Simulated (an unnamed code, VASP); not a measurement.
# WC: VASP beside the unnamed code

```
CELL_PARAMETERS angstrom
2.91209 0.00000 0.00000
-1.45605 2.52195 0.00000
0.00000 0.00000 2.87874
ATOMIC_POSITIONS crystal
W 0.00000 0.00000 0.00000
C 0.66667 0.33333 0.50000
```

Change from the starting cell: strain +0.0150 x Voigt [0, 0, 1, 0, 0, 0], atoms carried along.

Alike in both runs: task single point; functional r2SCAN; k mesh 24 × 24 × 22; occupations gaussian, width 0.15 eV; no spin polarisation.

|  | VASP | unnamed code |
| --- | --- | --- |
| version | VASP 6.6.1 | unnamed code |
| potentials or method | VASP PAW PBE potentials, release 64 (W_sv, C) | scalar-relativistic, plane waves, PAW |
| plane-wave cutoff (eV) | 520 | 500 |
| valence electrons in the cell | 18 | 18 |

```csv
,VASP,unnamed code,unnamed code less VASP
gap on the k mesh at the Fermi level (eV),none,none,-
pressure (GPa),-4.6,-6.4,-1.76
"traceless stress, the component that is largest in VASP (GPa)",-7.87,-8.04,-0.164
```

VASP's potentials were made for PBE, not for r2SCAN. A gap of «none» marks a metal or a gap that the smearing closes.

Neither program's run includes spin-orbit coupling.

Cost of the runs:

- unnamed code: 44 s of wall time on 1 thread of an Arm Neoverse V1, started by `dft run input.yaml --threads 1 --pin off --max-ram 2560MiB --backend cpu --events-out ev --progress --plain --runs-dir out`.

Each time is that of a single run on a host shared with other jobs, which can slow it. A time includes anything else that the run computed. The unnamed code was a development build. These times show the scale of the cost.
